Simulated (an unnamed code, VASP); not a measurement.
One calculation of Cd3Te2Se, two programs

```
Cd Te Se
1.0
    -2.15309    2.15309    9.13477
     2.15309   -2.15309    9.13477
     2.15309    2.15309   -9.13477
Cd Te Se
3 2 1
Direct
  0.83333 0.83333 0.00000
  0.50000 0.50000 0.00000
  0.16667 0.16667 0.00000
  0.41667 0.91667 0.50000
  0.08333 0.58333 0.50000
  0.75000 0.25000 0.50000
```

Alike in both runs: task relaxation of cell and atoms; functional PBE; k mesh 6 × 6 × 6; occupations gaussian, width 0.1 eV; no spin polarisation.

```csv
,VASP,unnamed code
version,VASP 6.6.1,unnamed code
potentials or method,"VASP PAW PBE potentials, release 64 (Cd, Te, Se)","scalar-relativistic, plane waves, PAW"
plane-wave cutoff (eV),600,420
valence electrons in the cell,54,108
```

|  | VASP | unnamed code | unnamed code less VASP |
| --- | --- | --- | --- |
| gap on the k mesh at the Fermi level, each at its own relaxed structure (eV) | 0.43 | 0.45 | +0.021 |
| relaxed volume (Å³/atom) | 34.22 | 33.95 | -0.268 |
| relaxed length of the cell vector where the two differ most in proportion (Å) | 10.242 | 10.222 | -0.0196 |

VASP's potentials hold 54 valence electrons a cell and the unnamed code's 108, so a difference there can come from the potentials and not from the codes.

Spin-orbit coupling is off throughout. Noted on VASP's run: the volume moved by over 15 %.

Cost of the runs:

|  | VASP | unnamed code |
| --- | --- | --- |
| wall time | not given | 196 s |
| run on | 1 core | 1 thread |
| processor | Intel Xeon 6975P-C (Granite Rapids) | Arm Neoverse V1 |
| launch command | `mpirun -np 1 vasp_std > vasp.out` | `dft run input.yaml --threads 1 --pin off --max-ram 2560MiB --backend cpu --events-out ev --progress --plain --runs-dir out` |

Each run was timed once on a shared host, so it is rough. The unnamed code's time covers its whole relaxation, of 5 steps. The unnamed code was a development build. These times show the scale of the cost.
